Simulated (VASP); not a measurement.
Input of a VASP 6.6.1 run:

POSCAR

```
SnO2
1.0
   -3.1493429579      3.2894244200      3.2894246032
    3.1493429579     -3.2894244200      3.2894246032
    3.1493429579      3.2894244200     -3.2894246032
Sn O
4 8
Direct
    0.9999870186      0.2499870186      0.7500000000
    0.0000129814      0.7500129814      0.2500000000
    0.5000000000      0.5000000000      0.5000000000
    0.5000000000      0.0000000000      0.0000000000
    0.1945648409      0.1945744356      0.5000095947
    0.6945778530      0.7500130075      0.9445648455
    0.1945648409      0.6945552461      0.9999904053
    0.3054481620      0.7500130075      0.5554351545
    0.6945518380      0.2499869925      0.4445648455
    0.3054221470      0.2499869925      0.0554351545
    0.8054351591      0.3054447539      0.0000095947
    0.8054351591      0.8054255644      0.4999904053
```

The input INCAR.step1:

```
SYSTEM = SnO2
ALGO = Normal ; EDIFF = 1E-4
ENCUT = 600 ; GGA = PE
ISMEAR = 0 ; KPAR = 4
LASPH = .True. ; LCHARG = .False.
LREAL = .False. ; LWAVE = .True.
NELM = 80 ; PREC = Accurate
SIGMA = 0.02
```

File INCAR.step2:

```
SYSTEM = SnO2
ALGO = Normal ; EDIFF = 1E-6
EDIFFG = -0.01 ; ENCUT = 600
IBRION = 2 ; ISIF = 4
ISMEAR = 0 ; ISTART = 1
KPAR = 4 ; LASPH = .True.
LCHARG = .False. ; LMIXTAU = .True.
LREAL = .False. ; LWAVE = .False.
METAGGA = R2SCAN ; NELM = 80
NSW = 50 ; PREC = Accurate
SIGMA = 0.02
```

The input KPOINTS:

```
k-points
0
Gamma
  6 6 6
  0 0 0
```

Potentials or basis: VASP PAW PBE potentials, release 64 (Sn_d, O).

Command:

```bash
$ cat potpaw_PBE.64/Sn_d/POTCAR potpaw_PBE.64/O/POTCAR > POTCAR
$ cp INCAR.step1 INCAR
$ mpirun -np 4 vasp_std > vasp.out
$ cp INCAR.step2 INCAR
$ mpirun -np 4 vasp_std > vasp.out
```

(1) What does it give for the band gap on the k mesh?

## Answers

(1) 2.52 eV.

Caveat: spin-orbit coupling is left out, which moves the levels of the heavy elements.

Run time: the r2SCAN cell relaxation behind this (12 atoms in its input) took 31 min of wall time on 4 MPI ranks of Intel Xeon Platinum 8259CL (Skylake/Cascade Lake). The host was shared with other jobs, which can slow a run.
